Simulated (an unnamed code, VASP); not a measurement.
Two plane-wave programs on ZnSe

```
Zn Se
1.0
     4.06540    0.00000    0.00000
    -2.03270    3.52074    0.00000
     0.00000    0.00000   18.01250
Zn Se
2 2
Cartesian
  0.0000 2.3472 4.7562
  0.0000 2.3472 9.5625
  2.0327 1.1736 4.5000
  2.0327 1.1736 9.3062
```

Alike in both runs: task single point; functional PBE; dispersion D3(BJ); k mesh 9 × 9 × 1; occupations gaussian, width 0.05 eV; no spin polarisation.

|  | VASP | unnamed code |
| --- | --- | --- |
| version | VASP 6.6.1 | unnamed code |
| potentials or method | VASP PAW PBE potentials, release 64 (Zn, Se), cutoff 400 eV | scalar-relativistic, plane waves, PAW |
| valence electrons in the cell | 36 | 56 |

VASP gave:

```
gap on the k mesh at the Fermi level (eV) : 1.33
least direct gap on the mesh (eV)         : 1.33
rms of the force components (eV/Å)        : 0.020
```

**Question.** Estimate the unnamed code's values.

**Answer.** gap on the k mesh at the Fermi level (eV): 1.33; least direct gap on the mesh (eV): 1.33; rms of the force components (eV/Å): 0.018.

VASP's potentials hold 36 valence electrons a cell and the unnamed code's 56, so a difference there can come from the potentials and not from the codes.

Run times:

- unnamed code: 6 s of wall time on 1 thread of an Intel Xeon 6975P-C (Granite Rapids), started by `dft run input.yaml --threads 1 --pin off --max-ram 3072MiB --backend cpu --events-out ev --progress --plain --runs-dir out`.

Each time is that of a single run on a host shared with other jobs, which can slow it. A run may also have computed things that aren't shown. The unnamed code was a development build. These times show the scale of the cost.
